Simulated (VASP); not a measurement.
# HfSiO4 (I4_1/amd) in VASP: notebook

The runs below take HfSiO4 through single point, relaxation of cell and atoms, with BLYP+D3(BJ), revPBE+D4, PBEsol.

All numbers are computed with VASP 6.6.1; they aren't measurements. Logs are shortened: lines on timing, memory, paths and dates and some standing lists are left out, and cuts for length are marked.

### 1 The cell of the first run

Symmetry: I4_1/amd, No. 141, tetragonal system. The conventional cell has a = 6.601 Å, b = 6.601 Å, c = 6.022 Å, α = 90.00°, β = 90.00°, γ = 90.00°. Hf (site symmetry -4m2) has 8 O at 2.12 to 2.28 Å within 2.8 Å. Si (site symmetry -4m2) has 4 O at 1.63 Å within 2.2 Å. Within 2.3 Å of O (site symmetry m) lie 1 Si at 1.63 Å and 2 Hf at 2.12 to 2.28 Å.

### 2 Single point, BLYP+D3(BJ)

File INCAR:

```
SYSTEM = HfSiO4
  PREC = Accurate
  ENCUT = 520
  EDIFF = 1E-6
  ISMEAR = -1
  SIGMA = 0.05
  LREAL = .FALSE.
  LASPH = .TRUE.
  NELM = 60
  ALGO = Normal
  ISIF = 2
  LWAVE = .FALSE.
  LCHARG = .FALSE.
  GGA = B5
  ALDAX = 1.0
  AGGAX = 1.0
  AGGAC = 1.0
  ALDAC = 0.0
  IVDW = 12
  VDW_S6 = 1.0
  VDW_S8 = 2.6996
  VDW_A1 = 0.4298
  VDW_A2 = 4.2359
  NBANDS = 50
```

File KPOINTS:

```
regular mesh
0
G
  6 6 6
  0 0 0
```

File POSCAR:

```
HfSiO4
1.0
   -3.3006487522      3.3006487522      3.0107651581
    3.3006487522     -3.3006487522      3.0107651581
    3.3006487522      3.3006487522     -3.0107651581
Hf Si O
2 2 8
Direct
    0.0000000000      0.0000000000      0.0000000000
    0.7500000000      0.2500000000      0.5000000000
    0.5000000000      0.5000000000      0.0000000000
    0.2500000000      0.7500000000      0.5000000000
    0.6793925619      0.4943906093      0.8149980474
    0.2443906093      0.9293925619      0.3149980474
    0.6793925619      0.8643945144      0.1850019526
    0.6143945144      0.9293925619      0.6850019526
    0.0706074381      0.3856054856      0.3149980474
    0.5056093907      0.3206074381      0.1850019526
    0.0706074381      0.7556093907      0.6850019526
    0.1356054856      0.3206074381      0.8149980474
```

Potentials or basis: VASP PAW PBE potentials, release 64 (Hf_pv, Si, O).

Started as:

```bash
$ cat potpaw_PBE.64/Hf_pv/POTCAR potpaw_PBE.64/Si/POTCAR potpaw_PBE.64/O/POTCAR > POTCAR
$ mpirun -np 1 vasp_std > vasp.out
```

OUTCAR:

```text
SYSTEM = HfSiO4
   PREC = Accurate
   ENCUT = 520
   EDIFF = 1E-6
   ISMEAR = -1
   LREAL = .FALSE.
   LASPH = .TRUE.
   NELM = 60
   ISIF = 2
   GGA = B5
   IVDW = 12
 IVDW          = 12

 ion  position               nearest neighbor table
   1  0.000  0.000  0.000-   6 2.12  11 2.12   9 2.12   8 2.12  10 2.28   5 2.28  12 2.28   7 2.28
                             3 3.01   3 3.01   2 3.63   2 3.63   2 3.63   2 3.63
   2  0.750  0.250  0.500-   5 2.12  10 2.12   7 2.12  12 2.12  11 2.28   6 2.28   9 2.28   8 2.28
                             4 3.01   4 3.01   1 3.63   1 3.63   1 3.63   1 3.63
   3  0.500  0.500  0.000-   7 1.63  12 1.63  10 1.63   5 1.63   1 3.01   1 3.01
   4  0.250  0.750  0.500-   8 1.63   9 1.63   6 1.63  11 1.63   2 3.01   2 3.01
   5  0.679  0.494  0.815-   3 1.63   2 2.12   1 2.28
   6  0.244  0.929  0.315-   4 1.63   1 2.12   2 2.28
   7  0.679  0.864  0.185-   3 1.63   2 2.12   1 2.28
   8  0.614  0.929  0.685-   4 1.63   1 2.12   2 2.28
   9  0.071  0.386  0.315-   4 1.63   1 2.12   2 2.28
  10  0.506  0.321  0.185-   3 1.63   2 2.12   1 2.28
  11  0.071  0.756  0.685-   4 1.63   1 2.12   2 2.28
  12  0.136  0.321  0.815-   3 1.63   2 2.12   1 2.28

  LATTYP: Found a body centered tetragonal cell.
 ALAT       =     6.6012975044
 C/A-ratio  =     0.9121737525

  Lattice vectors:

 A1 = (  -3.3006487522,   3.3006487522,   3.0107651581)
 A2 = (   3.3006487522,  -3.3006487522,   3.0107651581)
 A3 = (   3.3006487522,   3.3006487522,  -3.0107651581)

Analysis of symmetry for initial positions (statically):
=====================================================================
 Subroutine PRICEL returns:
 Original cell was already a primitive cell.

 Routine SETGRP: Setting up the symmetry group for a
 body centered tetragonal supercell.

 Subroutine GETGRP returns: Found 16 space group operations
 (whereof  8 operations were pure point group operations)
 out of a pool of 16 trial point group operations.

The static configuration has the point symmetry D_2d.
 The point group associated with its full space group is D_4h.

Analysis of symmetry for dynamics (positions and initial velocities):
=====================================================================
 Subroutine PRICEL returns:
 Original cell was already a primitive cell.

 Routine SETGRP: Setting up the symmetry group for a
 body centered tetragonal supercell.

 Subroutine GETGRP returns: Found 16 space group operations
 (whereof  8 operations were pure point group operations)
 out of a pool of 16 trial point group operations.

[... 133 lines left out ...]
   NUPDOWN=      -1.0000    fix difference up-down
   EMIN   =  10.00;   EMAX   =-10.00  energy-range for DOS
   EFERMI =   0.00;   METHOD = LEGACY
   ISMEAR =    -1;   SIGMA  =   0.05  broadening in eV -4-tet -1-fermi 0-gaus
   EFERMI_NEDOS =   21; number of points for ismear=-14 and -15
   IALGO  =     38    algorithm
   IMIX   =      4    mixing-type and parameters
     AMIX     =   0.40;   BMIX     =  1.00
     AMIX_MAG =   1.60;   BMIX_MAG =  1.00
  volume/ion in A,a.u.               =      10.93        73.78
  Fermi-wavevector in a.u.,A,eV,Ry     =   1.364691  2.578891 25.339224  1.862380
  Thomas-Fermi vector in A             =   2.490984
   LORBIT       =      0    0 simple, 1 ext, 2 COOP (PROOUT), +10 PAW based schemes
   GGA     = B5    functional components
   LHFCALC =     F    Hartree Fock is set to
   AEXX    =    0.0000 exact exchange contribution
   IVDW    =    12    specifies the selected vdW correction
   LEPSILON=     F    determine dielectric tensor
   LRPA    =     F    only Hartree local field effects (RPA)
 non-spin polarized calculation
  energy-cutoff  :      520.00
  volume of cell :      131.20
 maximum number of plane-waves:      3572
 NGX is ok and might be reduce to    42
   NGX = 21   NGY = 21   NGZ = 21

 number of electron      76.0000010 magnetization

 Free energy of the ion-electron system (eV)
  ---------------------------------------------------
  ext. energy  EPLUGINS =         0.00000000
  ---------------------------------------------------
  free energy    TOTEN  =      -104.03528797 eV

  energy without entropy =     -104.03528797  energy(sigma->0) =     -104.03528797

 E-fermi :   4.6304     XC(G=0): -10.5141

 val. band max:        3.4976235406   @ k =   0.0000   0.0000   0.0000
 cond. band min:       8.8391933286   @ k =   0.3333   0.3333   0.1667
 fundamental gap:      5.3415697880
 Fermi energy:         4.6303543133

 k-point     1 :       0.0000    0.0000    0.0000
  band No.  band energies     occupation
      1     -25.8254      2.00000
      2     -25.8254      2.00000
      3     -25.7709      2.00000
      4     -25.7601      2.00000
      5     -25.6634      2.00000
      6     -25.6634      2.00000
[... 1261 lines left out ...]
     49      12.1664      0.00000
     50      13.2328      0.00000

 [... further k-points ...]

------------------------ aborting loop because EDIFF is reached ----------------------------------------

 Edisp (eV)   -5.36706

 E8    (eV) :    -3.7757

  FORCE on cell =-STRESS in cart. coord.  units (eV):
  Direction    XX          YY          ZZ          XY          YZ          ZX
  --------------------------------------------------------------------------------------
  -------------------------------------------------------------------------------------
  Total      -0.82540    -0.82540    -0.32359     0.00000     0.00000     0.00000
  in kB     -10.07957   -10.07957    -3.95159     0.00000     0.00000     0.00000
  external pressure =       -8.04 kB  Pullay stress =        0.00 kB

 VOLUME and BASIS-vectors are now :
 -----------------------------------------------------------------------------
  energy-cutoff  :      520.00
  volume of cell :      131.20
      direct lattice vectors                 reciprocal lattice vectors
    -3.300648752  3.300648752  3.010765158     0.000000000  0.151485371  0.166070741
     3.300648752 -3.300648752  3.010765158     0.151485371  0.000000000  0.166070741
     3.300648752  3.300648752 -3.010765158     0.151485371  0.151485371  0.000000000

 POSITION                                       TOTAL-FORCE (eV/Angst)
 -----------------------------------------------------------------------------------
      0.00000      0.00000      0.00000         0.000000     -0.000000      0.000000
      0.00000      3.30065      1.50538         0.000000      0.000000      0.000000
      0.00000      0.00000      3.01077         0.000000      0.000000      0.000000
      3.30065      0.00000      1.50538         0.000000      0.000000      0.000000
      2.07940      3.30065      1.08022        -0.170249      0.000000      0.163819
      3.30065     -1.22125      2.58560         0.000000     -0.170249      0.163819
      1.22125      0.00000      4.09098         0.170249      0.000000      0.163819
      3.30065      1.22125      2.58560         0.000000      0.170249      0.163819
      2.07940     -0.00000      0.42516        -0.170249     -0.000000     -0.163819
     -0.00000      1.22125      1.93055         0.000000      0.170249     -0.163819
      4.52190     -0.00000      0.42516         0.170249     -0.000000     -0.163819
      3.30065      2.07940     -1.08022        -0.000000     -0.170249     -0.163819
 -----------------------------------------------------------------------------------
    total drift:                                0.000000      0.000000     -0.000000

  FREE ENERGIE OF THE ION-ELECTRON SYSTEM (eV)
  ---------------------------------------------------
  free  energy   TOTEN  =      -109.4023502214 eV

  energy  without entropy=     -109.4023502214  energy(sigma->0) =     -109.40235022
```

stdout:

```text
POSCAR found type information on POSCAR HfSiO
 POSCAR found :  3 types and      12 ions
 scaLAPACK will be used
 -----------------------------------------------------------------------------
|                                                                             |
|                                                                             |
|     You enforced a specific xc type in the INCAR file but a different       |
|     I HOPE YOU KNOW WHAT YOU ARE DOING!                                     |
|                                                                             |
 -----------------------------------------------------------------------------

 LDA part: xc-table for (Slater(with rela. corr.)+VWN5), standard interpolation
 POSCAR, INCAR and KPOINTS ok, starting setup
 FFT: planning ... GRIDC
 FFT: planning ... GRID_SOFT
 FFT: planning ... GRID
 WAVECAR not read
 entering main loop
```

Wall time 6.9 min (1 thread of Oxide Virtual Turin-like, shared host); peak memory 0.32 GiB.

Results:

```yaml
Free_energy: -109.4024 eV
Pressure: -0.8 GPa
Largest_force: 0.236 eV/Å
Band_gap_on_the_k_mesh: 5.34 eV (least direct gap 5.68 eV)
Dispersion_energy_per_atom: -0.447 eV
```

Forces on the atoms (eV/Å):
```
Hf   0.000  0.000  0.000
Hf   0.000  0.000  0.000
Si   0.000  0.000  0.000
Si   0.000  0.000  0.000
O   -0.170  0.000  0.164
O    0.000 -0.170  0.164
O    0.170  0.000  0.164
O    0.000  0.170  0.164
O   -0.170  0.000 -0.164
O    0.000  0.170 -0.164
O    0.170  0.000 -0.164
O    0.000 -0.170 -0.164
```

Caveat: the PAW data sets were made with another functional, which shifts forces and pressure a little; spin-orbit coupling is left out, which moves the levels of the heavy elements. As with any semilocal functional, this BLYP gap is likely too small.

(Part 1 of 2 ends here.)
